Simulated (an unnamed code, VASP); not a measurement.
# WSe2: VASP beside the unnamed code

INCAR

```
SYSTEM = WSe2
  PREC = Accurate
  ENCUT = 400
  EDIFF = 1E-6
  ISMEAR = 0
  SIGMA = 0.04
  LREAL = .FALSE.
  LASPH = .TRUE.
  NELM = 120
  ALGO = Normal
  ISIF = 2
  LWAVE = .FALSE.
  LCHARG = .TRUE.
  LDIPOL = .TRUE.
  IDIPOL = 3
  DIPOL = 0.5 0.5 0.378
  GGA = PS
  IVDW = 13
  LELF = .TRUE.
  LVHAR = .TRUE.
  LVACPOTAV = .TRUE.
  NBANDS = 20
  GGA_COMPAT = .FALSE.
  NELMDL = -8
```

Contents of KPOINTS:

```
Automatic mesh
0
G
  12 12 1
  0 0 0
```

The input POSCAR:

```
WSe2
1.0
    3.2176700534      0.0000000000      0.0000000000
   -1.6088350267      2.7865840072      0.0000000000
    0.0000000000      0.0000000000     24.7600000000
Se W
2 1
Direct
    0.6666666667      0.3333333333      0.3101142800
    0.6666666667      0.3333333333      0.4466342358
    0.3333333333      0.6666666667      0.3783595554
```

Input for the unnamed code:

```yaml
crystal:
  lattice:
    - [3.2176700534, 0.0, 0.0]
    - [-1.6088350267, 2.7865840072, 0.0]
    - [0.0, 0.0, 24.76]
  atoms:
    - { symbol: Se, position: [0.6666666667, 0.3333333333, 0.31011428] }
    - { symbol: W, position: [0.3333333333, 0.6666666667, 0.3783595554] }
    - { symbol: Se, position: [0.6666666667, 0.3333333333, 0.4466342358] }
basis:
  ecutwfc: 420
kpoints:
  mp_grid: { grid: [12, 12, 1] }
hamiltonian:
  xc: pbesol
  dispersion: d4
  pseudopotentials: { kind: paw, paw: { folder: soft_1 } }
scf:
  occupations: { method: gaussian, width: 0.04 }
  n_extra_bands: 7
  max_iter: 160
output:
  forces: true
  eigenvalues: true
  write_density: true
  write_potential: true
  elf: true
  volumetric_format: npy
efield:
  axis: 3
  dipole_correction: true
```

Alike in both runs: task single point; functional PBEsol; dispersion D4; k mesh 12 × 12 × 1; occupations gaussian, width 0.04 eV; no spin polarisation.

|  | VASP | unnamed code |
| --- | --- | --- |
| version | VASP 6.6.1 | unnamed code |
| potentials or method | VASP PAW PBE potentials, release 64 (Se, W_sv), cutoff 400 eV | scalar-relativistic, plane waves, PAW |
| valence electrons in the cell | 26 | 46 |

VASP gave:

| Item | Value |
| --- | --- |
| gap on the k mesh at the Fermi level (eV) | 1.61 |
| least direct gap on the mesh (eV) | 1.92 |
| rms of the force components (eV/Å) | 0.034 |

Q: Which values does the unnamed code return?

A: gap on the k mesh at the Fermi level (eV): 1.60; least direct gap on the mesh (eV): 1.92; rms of the force components (eV/Å): 0.006.

VASP's potentials were made for PBE, not for PBEsol, and the unnamed code warns of the same on its side. VASP's potentials hold 26 valence electrons a cell and the unnamed code's 46, so a difference there can come from the potentials and not from the codes.

Neither program's run includes spin-orbit coupling.

Time and hardware:

- unnamed code: 7.9 s of wall time on 2 threads of an Arm Neoverse V2, started by `dft run input.yaml --threads 2 --pin off --max-ram 5120MiB --backend cpu --events-out ev --progress --plain --runs-dir out`.

Each run was timed once on a host shared with other jobs, which can slow it. A time includes anything else that the run computed. The unnamed code was a development build. These times show the scale of the cost.
